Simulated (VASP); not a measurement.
A run of VASP 6.6.1 is set up as follows.

INCAR

```
PREC     = Accurate       # precision mode
ENCUT    = 600            # plane-wave cutoff, eV
EDIFF    = 1E-7           # SCF threshold, eV
ISMEAR   = 0              # smearing method
SIGMA    = 0.2            # smearing width, eV
LREAL    = F              # projectors in reciprocal space
LASPH    = T              # aspherical terms in the spheres
NELM     = 200            # most SCF steps
ALGO     = Normal         # electronic algorithm
ISIF     = 3              # what is computed and relaxed
LWAVE    = F              # write WAVECAR
LCHARG   = F              # write CHGCAR
GGA      = PE             # functional
IBRION   = 2              # ionic algorithm
NSW      = 36             # ionic steps
EDIFFG   = -0.08          # ionic threshold
GGA_COMPAT= F            
NELMIN   = 4            
LMAXMIX  = 6              # l up to which the mixer works
```

File KPOINTS:

```
regular mesh
0
Gamma
  4 4 4
```

File POSCAR:

```
Ho2O
1.0
   -3.3897870200      3.3897870200      2.7795722600
    3.3897870200     -3.3897870200      2.7795722600
    3.3897870200      3.3897870200     -2.7795722600
Ho O
4 2
Direct
    0.6629999900      0.1629999900      0.8259999800
    0.1629999900      0.3370000100      0.5000000000
    0.3370000100      0.8370000100      0.1740000200
    0.8370000100      0.6629999900      0.5000000000
    0.2500000000      0.2500000000      0.0000000000
    0.7500000000      0.7500000000      0.0000000000
```

Potentials or basis: VASP PAW PBE potentials, release 64 (Ho_3, O), 4f in core.

The run is started by

```bash
$ cat potpaw_PBE.64/Ho_3/POTCAR potpaw_PBE.64/O/POTCAR > POTCAR
$ mpirun -np 1 vasp_std > vasp.out
```

**Question.** What does it give for the relaxed cell?

**Answer.** a = 5.203 Å, b = 5.203 Å, c = 5.203 Å, α = 107.52°, β = 107.52°, γ = 113.46°.

**Question.** Estimate the relaxed volume.

**Answer.** 18.01 Å³/atom.

Final structure:
```
Ho O
1.0
    -3.07599    3.07599    2.85442
     3.07599   -3.07599    2.85442
     3.07599    3.07599   -2.85442
Ho O
4 2
Direct
  0.67656 0.17656 0.85313
  0.17656 0.32344 0.50000
  0.32344 0.82344 0.14687
  0.82344 0.67656 0.50000
  0.25000 0.25000 0.00000
  0.75000 0.75000 0.00000
```

Caveat: the k points lie up to 0.38 Å⁻¹ apart in the final cell; the volume moved by over 15 % at a fixed basis, so the end points are rough; the highest band is partly filled, so the run has too few bands; spin-orbit coupling is left out, which moves the levels of the heavy elements; the 4f electrons are frozen in the core, so they carry no moment and show no levels; the run has no spin polarisation. Spin polarisation is off, so any magnetic state and its effect on volume and gap are missing.

Run time: the PBE cell relaxation behind this (6 atoms in its input) took 5.4 min of wall time on one MPI rank of Intel Xeon Platinum 8259CL (Skylake/Cascade Lake). The host was shared, so the time is rough.
